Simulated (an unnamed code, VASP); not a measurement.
## CdTe in VASP and in the unnamed code

File INCAR:

```
PREC = Accurate
ENCUT = 500
EDIFF = 1E-6
ISMEAR = 0
SIGMA = 0.05
LREAL = F
LASPH = T
NELM = 120
ALGO = Normal
ISIF = 2
LWAVE = F
LCHARG = F
GGA = PS
NBANDS = 16
GGA_COMPAT = F
```

Contents of KPOINTS:

```
Automatic mesh
0
Gamma
  8 8 8
```

POSCAR

```
CdTe
1.0
    0.0000000000      3.3014532787      3.3014532787
    3.2446715270      0.0567817517      3.2446715270
    3.2446715270      3.2446715270      0.0567817517
Cd Te
1 1
Direct
    0.0000000000      0.0000000000      0.0000000000
    0.7500000000      0.7500000000      0.7500000000
```

Input for the unnamed code:

```yaml
crystal:
  lattice:
    - [0.0, 3.3014532787, 3.3014532787]
    - [3.244671527, 0.0567817517, 3.244671527]
    - [3.244671527, 3.244671527, 0.0567817517]
  atoms:
    - { symbol: Cd, position: [0.0, 0.0, 0.0] }
    - { symbol: Te, position: [0.75, 0.75, 0.75] }
basis:
  ecutwfc: 420
kpoints:
  mp_grid: { grid: [8, 8, 8] }
hamiltonian:
  xc: pbesol
scf:
  occupations: { method: gaussian, width: 0.05 }
output:
  forces: true
  stress: true
  eigenvalues: true
```

Change from the starting cell: strain +0.0350 x Voigt [0, 0, 0, 1, 0, 0], atoms carried along.

Alike in both runs: task single point; functional PBEsol; k mesh 8 × 8 × 8; occupations gaussian, width 0.05 eV; no spin polarisation.

|  | VASP | unnamed code |
| --- | --- | --- |
| version | VASP 6.6.1 | unnamed code |
| potentials or method | VASP PAW PBE potentials, release 64 (Cd, Te), cutoff 500 eV | scalar-relativistic, plane waves, PAW |
| valence electrons in the cell | 18 | 36 |

The unnamed code gave:

* gap on the k mesh at the Fermi level (eV): 0.60
* least direct gap on the mesh (eV): 0.60
* pressure (GPa): 0.1
* traceless stress, the component that is largest in VASP (GPa): -1.31
* rms of the force components (eV/Å): 0.116

Task: Estimate VASP's values.

Result: gap on the k mesh at the Fermi level (eV): 0.60; least direct gap on the mesh (eV): 0.60; pressure (GPa): 0.2; traceless stress, the component that is largest in VASP (GPa): -1.33; rms of the force components (eV/Å): 0.120.

VASP's potentials were made for PBE, not for PBEsol. Atom by atom the forces differ by 0.003 eV/Å (rms over components). VASP's potentials hold 18 valence electrons a cell and the unnamed code's 36, so a difference there can come from the potentials and not from the codes.

Neither program's run includes spin-orbit coupling.

Run times:

- unnamed code: 3.5 s of wall time on 1 thread of an AMD EPYC 9R45 (Zen 5), started by `dft run input.yaml --threads 1 --pin off --max-ram 2560MiB --backend cpu --events-out ev --progress --plain --runs-dir out`.

Each time is that of a single run on a shared host, so it is rough. A time includes anything else that the run computed. The unnamed code was a development build. These times show the scale of the cost.
